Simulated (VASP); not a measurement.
# AgClF in VASP: single point with PBE

Aim: the single point of AgClF with PBE.

All numbers are computed with VASP 6.6.1; they aren't measurements. Logs are shortened: lines on timing, memory, paths and dates and some standing lists are left out, and cuts for length are marked.

**1. The cell of the first run**

The cell holds a sheet with vacuum, 3 atoms: a = 3.363 Å, b = 3.363 Å, c = 33.238 Å, α = 90.00°, β = 90.00°, γ = 120.00°.

**2. Single point, PBE, collinear spin**

INCAR

```
SYSTEM = AgClF
PREC = Accurate
ENCUT = 520
EDIFF = 1E-6
ISMEAR = 0
SIGMA = 0.1
LREAL = .FALSE.
LASPH = .TRUE.
NELM = 200
ALGO = Normal
ISIF = 2
LWAVE = .FALSE.
LCHARG = .TRUE.
ISPIN = 2
MAGMOM = 1 0 0
LORBIT = 11
LMAXMIX = 4
LDIPOL = .TRUE.
IDIPOL = 3
DIPOL = 0.5 0.5 0.283
GGA = PE
LELF = .TRUE.
LVHAR = .TRUE.
LVACPOTAV = .TRUE.
NBANDS = 28
GGA_COMPAT = .FALSE.
NELMDL = -8
```

KPOINTS

```
Automatic mesh
0
G
  6 6 1
  0 0 0
```

POSCAR

```
AgClF
1.0
    3.3631155213      0.0000000000      0.0000000000
   -1.6815577607      2.9125434773      0.0000000000
    0.0000000000      0.0000000000     33.2381154800
Ag Cl F
1 1 1
Direct
    0.0000000000      0.0000000000      0.2796022285
    0.0000000000      0.0000000000      0.3480416573
    0.0000000000      0.0000000000      0.2216822423
```

Potentials or basis: VASP PAW PBE potentials, release 64 (Ag_sv_GW, Cl, F).

Run with:

```console
> cat potpaw_PBE.64/Ag_sv_GW/POTCAR potpaw_PBE.64/Cl/POTCAR potpaw_PBE.64/F/POTCAR > POTCAR
> mpirun -np 1 vasp_std > vasp.out
```

OUTCAR:

```text
SYSTEM = AgClF
   PREC = Accurate
   ENCUT = 520
   EDIFF = 1E-6
   ISMEAR = 0
   LREAL = .FALSE.
   LASPH = .TRUE.
   NELM = 200
   ISIF = 2
   ISPIN = 2
   LORBIT = 11
   GGA = PE
   NELMDL = -8

 ion  position               nearest neighbor table
   1  0.000  0.000  0.280-   3 1.93   2 2.27
   2  0.000  0.000  0.348-   1 2.27
   3  0.000  0.000  0.222-   1 1.93

  LATTYP: Found a hexagonal cell.
 ALAT       =     3.3631155213
 C/A-ratio  =     9.8831322533

  Lattice vectors:

 A1 = (   3.3631155213,   0.0000000000,   0.0000000000)
 A2 = (  -1.6815577607,   2.9125434773,   0.0000000000)
 A3 = (   0.0000000000,   0.0000000000,  33.2381154800)

Analysis of symmetry for initial positions (statically):
=====================================================================
 Subroutine PRICEL returns:
 Original cell was already a primitive cell.

 Routine SETGRP: Setting up the symmetry group for a
 hexagonal supercell.

 Subroutine GETGRP returns: Found 12 space group operations
 (whereof 12 operations were pure point group operations)
 out of a pool of 24 trial point group operations.

The static configuration has the point symmetry C_6v.

Analysis of symmetry for dynamics (positions and initial velocities):
=====================================================================
 Subroutine PRICEL returns:
 Original cell was already a primitive cell.

 Routine SETGRP: Setting up the symmetry group for a
 hexagonal supercell.

 Subroutine GETGRP returns: Found 12 space group operations
 (whereof 12 operations were pure point group operations)
 out of a pool of 24 trial point group operations.

The dynamic configuration has the point symmetry C_6v.

Analysis of structural, dynamic, and magnetic symmetry:
=====================================================================
 Subroutine PRICEL returns:
 Original cell was already a primitive cell.

 Routine SETGRP: Setting up the symmetry group for a
 hexagonal supercell.

 Subroutine GETGRP returns: Found 12 space group operations
 (whereof 12 operations were pure point group operations)
 out of a pool of 24 trial point group operations.

The overall configuration has the point symmetry C_6v.

 Subroutine INISYM returns: Found 12 space group operations
 (whereof 12 operations are pure point group operations),
 and found     1 'primitive' translations

----------------------------------------------------------------------------------------

                                     Primitive cell

  volume of cell :     325.5747

  direct lattice vectors                    reciprocal lattice vectors
     3.363115521  0.000000000  0.000000000     0.297343339  0.171671257  0.000000000
    -1.681557761  2.912543477  0.000000000     0.000000000  0.343342514  0.000000000
     0.000000000  0.000000000 33.238115480     0.000000000  0.000000000  0.030085942

  length of vectors
     3.363115521  3.363115521 33.238115480     0.343342514  0.343342514  0.030085942

  position of ions in fractional coordinates (direct lattice)
     0.000000000  0.000000000  0.279602229
     0.000000000  0.000000000  0.348041657
     0.000000000  0.000000000  0.221682242

  ion indices of the primitive-cell ions
   primitive index   ion index
                 1           1
                 2           2
                 3           3

----------------------------------------------------------------------------------------

 KPOINTS: Automatic mesh

Automatic generation of k-mesh.
 Grid dimensions read from file:
 generate k-points for:    6    6    1

 Generating k-lattice:

  Cartesian coordinates                     Fractional coordinates (reciprocal lattice)
     0.049557223  0.028611876  0.000000000     0.166666667  0.000000000  0.000000000
     0.000000000  0.057223752  0.000000000     0.000000000  0.166666667  0.000000000
     0.000000000  0.000000000  0.030085942     0.000000000  0.000000000  1.000000000

  Length of vectors
     0.057223752  0.057223752  0.030085942

  Shift w.r.t. Gamma in fractional coordinates (k-lattice)
     0.000000000  0.000000000  0.000000000

 Subroutine IBZKPT returns following result:
 ===========================================

 Found      7 irreducible k-points:

 Following reciprocal coordinates:
            Coordinates               Weight
  0.000000  0.000000  0.000000      1.000000
  0.166667  0.000000  0.000000      6.000000
  0.333333  0.000000  0.000000      6.000000
  0.500000  0.000000  0.000000      3.000000
  0.166667  0.166667  0.000000      6.000000
  0.333333  0.166667  0.000000     12.000000
  0.333333  0.333333  0.000000      2.000000
   k-points           NKPTS =      7   k-points in BZ     NKDIM =      7   number of bands    NBANDS=     28
   number of dos      NEDOS =    301   number of ions     NIONS =      3
   total plane-waves  NPLWV = 196000
   dimension x,y,z NGX =    28 NGY =   28 NGZ =  250
   dimension x,y,z NGXF=    56 NGYF=   56 NGZF=  500
   ions per type =               1   1   1
   NGX,Y,Z   is equivalent  to a cutoff of  13.84, 13.84, 12.50 a.u.
   NGXF,Y,Z  is equivalent  to a cutoff of  27.68, 27.68, 25.01 a.u.
 SYSTEM =  AgClF
   PREC   = accura    normal or accurate (medium, high low for compatibility)
   ISTART =      0    job   : 0-new  1-cont  2-samecut
   ICHARG =      2    charge: 1-file 2-atom 10-const
   ISPIN  =      2    spin polarized calculation?
   LNONCOLLINEAR =      F non collinear calculations
   LSORBIT =      F    spin-orbit coupling
   LASPH  =      T    aspherical Exc in radial PAW
   ENCUT  =  520.0 eV  38.22 Ry    6.18 a.u.   6.25  6.25 61.80*2*pi/ulx,y,z
   NELM   =    200;   NELMIN=  2; NELMDL= -8     # of ELM steps
   EDIFF  = 0.1E-05   stopping-criterion for ELM
   LREAL  =      F    real-space projection
   EDIFFG = 0.1E-04   stopping-criterion for IOM
   NSW    =      0    number of steps for IOM
   IBRION =     -1    ionic relax: 0-MD 1-quasi-New 2-CG
   NFREE  =      0    steps in history (QN), initial steepest desc. (CG)
   ISIF   =      2    stress and relaxation
   ISYM   =      2    0-nonsym 1-usesym 2-fastsym
   POTIM  = 0.5000    time-step for ionic-motion
   TEBEG  =    0.0;   TEEND  =   0.0 temperature during run
   PSTRESS=    0.0 pullay stress
   NELECT =      33.0000    total number of electrons
   NUPDOWN=      -1.0000    fix difference up-down
   EMIN   =  10.00;   EMAX   =-10.00  energy-range for DOS
   EFERMI =   0.00;   METHOD = LEGACY
   ISMEAR =     0;   SIGMA  =   0.10  broadening in eV -4-tet -1-fermi 0-gaus
   EFERMI_NEDOS =   21; number of points for ismear=-14 and -15
   IALGO  =     38    algorithm
   IMIX   =      4    mixing-type and parameters
     AMIX     =   0.40;   BMIX     =  1.00
     AMIX_MAG =   1.60;   BMIX_MAG =  1.00
  volume/ion in A,a.u.               =     108.52       732.36
  Fermi-wavevector in a.u.,A,eV,Ry     =   0.763301  1.442430  7.927145  0.582629
  Thomas-Fermi vector in A             =   1.862953
   LORBIT       =     11    0 simple, 1 ext, 2 COOP (PROOUT), +10 PAW based schemes
   GGA     = PE    functional components
   LHFCALC =     F    Hartree Fock is set to
   AEXX    =    0.0000 exact exchange contribution
   IVDW    =     0    specifies the selected vdW correction
   LEPSILON=     F    determine dielectric tensor
   LRPA    =     F    only Hartree local field effects (RPA)
 spin polarized calculation
 Gauss-broadening in eV      SIGMA  =   0.10
  energy-cutoff  :      520.00
  volume of cell :      325.57
 maximum number of plane-waves:      8800
 NGX is ok and might be reduce to    28
   NGX = 13   NGY = 13   NGZ =123

 dipolmoment           0.000000      0.000000      0.027266 electrons x Angstroem

 number of electron      32.9999981 magnetization       0.8597788

 dipolmoment           0.000000      0.000000     -0.163713 electrons x Angstroem

 Free energy of the ion-electron system (eV)
  ---------------------------------------------------
  ext. energy  EPLUGINS =         0.00000000
  ---------------------------------------------------
  free energy    TOTEN  =        -5.03105347 eV

  energy without entropy =       -5.00632054  energy(sigma->0) =       -5.01868701

 E-fermi :  -7.0744     XC(G=0):  -2.0688

 val. band max:       -7.1341779489   @ k =   0.3333   0.3333   0.0000
 cond. band min:      -7.0674314244   @ k =   0.3333   0.1667   0.0000
 fundamental gap:      0.0667465244
 Fermi energy:        -7.0743555191

 spin component 1

 k-point     1 :       0.0000    0.0000    0.0000
  band No.  band energies     occupation
      1     -97.9977      1.00000
      2     -61.6941      1.00000
      3     -61.3336      1.00000
      4     -61.3336      1.00000
      5     -27.5639      1.00000
      6     -21.4980      1.00000
[... 20 lines left out ...]
     27       3.8104      0.00000
[... 163 lines left out ...]
      5     -27.4766      1.00000
      6     -20.8060      1.00000
[... 20 lines left out ...]
     27       6.1636      0.00000
     28       6.2340      0.00000
 Fermi energy:        -7.0743555191

 spin component 2

 k-point     1 :       0.0000    0.0000    0.0000
  band No.  band energies     occupation
      1     -97.8024      1.00000
      2     -61.3910      1.00000
      3     -61.1890      1.00000
      4     -61.1890      1.00000
      5     -27.1494      1.00000
      6     -21.1483      1.00000
[... 20 lines left out ...]
     27       3.8226      0.00000
[... 164 lines left out ...]
      6     -20.4443      1.00000
[... 20 lines left out ...]
     27       6.1134      0.00000
     28       6.2032      0.00000

------------------------ aborting loop because EDIFF is reached ----------------------------------------

  FORCE on cell =-STRESS in cart. coord.  units (eV):
  Direction    XX          YY          ZZ          XY          YZ          ZX
  --------------------------------------------------------------------------------------
  -------------------------------------------------------------------------------------
  Total       -0.4576449     -0.4576449     -0.2987412      0.0000000      0.0000000      0.0000000
  in kB       -2.2521049     -2.2521049     -1.4701277      0.0000000      0.0000000      0.0000000
  external PRESSURE =      -1.9914458 kB  Pullay stress =       0.0000000 kB

 VOLUME and BASIS-vectors are now :
 -----------------------------------------------------------------------------
  energy-cutoff  :      520.00
  volume of cell :      325.57
      direct lattice vectors                 reciprocal lattice vectors
     3.363115521  0.000000000  0.000000000     0.297343339  0.171671257  0.000000000
    -1.681557761  2.912543477  0.000000000     0.000000000  0.343342514  0.000000000
     0.000000000  0.000000000 33.238115480     0.000000000  0.000000000  0.030085942

 POSITION                                       TOTAL-FORCE (eV/Angst)
 -----------------------------------------------------------------------------------
      0.00000      0.00000      9.29345        -0.000000     -0.000000      0.088757
      0.00000      0.00000     11.56825        -0.000000      0.000000     -0.013080
      0.00000      0.00000      7.36830         0.000000      0.000000     -0.075677
 -----------------------------------------------------------------------------------
    total drift:                               -0.000000     -0.000000     -0.002534

  FREE ENERGIE OF THE ION-ELECTRON SYSTEM (eV)
  ---------------------------------------------------
  free  energy   TOTEN  =        -5.0310534737 eV

  energy  without entropy=       -5.0063205371  energy(sigma->0) =       -5.01868701

 vacuum level on the upper side and lower side of the slab         0.123         3.147

 total charge

# of ion       s       p       d       f       tot
--------------------------------------------------
    1        2.171   6.067   8.407   0.017  16.662
    2        1.616   3.395   0.000   0.000   5.010
    3        1.749   4.214   0.000   0.000   5.964
--------------------------------------------------
tot          5.536  13.676   8.407   0.017  27.636

 magnetization (x)

# of ion       s       p       d       f       tot
--------------------------------------------------
    1        0.015  -0.002   0.219  -0.000   0.233
    2        0.006   0.281   0.000   0.000   0.288
    3        0.001   0.219   0.000   0.000   0.220
--------------------------------------------------
tot          0.023   0.498   0.219  -0.000   0.740
```

Wall time 7.5 min (1 thread of Intel Xeon Platinum 8375C at 2.90GHz (Ice Lake), shared host); peak memory 0.67 GiB.

What came out:

| Item | Value |
| --- | --- |
| Free energy | -5.0311 eV |
| Largest force | 0.089 eV/Å |
| Net moment | 0.86 μB per cell |
| Site moments | Ag +0.23; Cl +0.29; F +0.22 μB |
| Valence electrons inside the program's atomic spheres | Ag 16.66; Cl 5.01; F 5.96 |

Forces in eV/Å, atoms in the order of the input:
```
Ag   0.000  0.000  0.089
Cl   0.000  0.000 -0.013
F    0.000  0.000 -0.076
```
